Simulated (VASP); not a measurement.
Input of a VASP 6.6.1 run:

File INCAR:

```
PREC     = Accurate       # precision mode
ENCUT    = 500            # plane-wave cutoff, eV
EDIFF    = 1E-6           # SCF threshold, eV
ISMEAR   = 0              # smearing method
SIGMA    = 0.1            # smearing width, eV
LREAL    = False          # projectors in reciprocal space
LASPH    = True           # aspherical terms in the spheres
NELM     = 120            # most SCF steps
ALGO     = Normal         # electronic algorithm
ISIF     = 2              # what is computed and relaxed
LWAVE    = False          # write WAVECAR
LCHARG   = False          # write CHGCAR
GGA      = PE             # functional
IVDW     = 13             # dispersion correction
NBANDS   = 13             # bands
GGA_COMPAT= False
```

File KPOINTS:

```
regular mesh
0
Gamma
  6 6 6
```

The input POSCAR:

```
Pb
1.0
    0.0000000000      2.4650000000      2.4650000000
    2.4650000000      0.0000000000      2.4650000000
    2.4650000000      2.4650000000      0.0000000000
Pb
1
Direct
    0.0000000000      0.0000000000      0.0000000000
```

Potentials or basis: VASP PAW PBE potentials, release 64 (Pb_d).

Launch:

```bash
$ cat potpaw_PBE.64/Pb_d/POTCAR > POTCAR
$ mpirun -np 1 vasp_std > vasp.out
```

(1) Predict the band gap on the k mesh.

(2) Estimate the dispersion energy per atom.

(3) What does it give for the pressure?

Answers

(1) zero (bands 7 and 8 overlap by 9.09 eV).

(2) -0.436 eV.

(3) 1.7 GPa.

Caveat: the k points lie up to 0.37 Å⁻¹ apart, too coarse for converged energies and pressures of a metal; spin-orbit coupling is left out, which moves the levels of the heavy elements.

Time and hardware: the PBE+D4 single point behind this needed 8.8 s of wall time on one MPI rank of Intel Xeon 8481C. The host was shared with other jobs, which can slow a run.
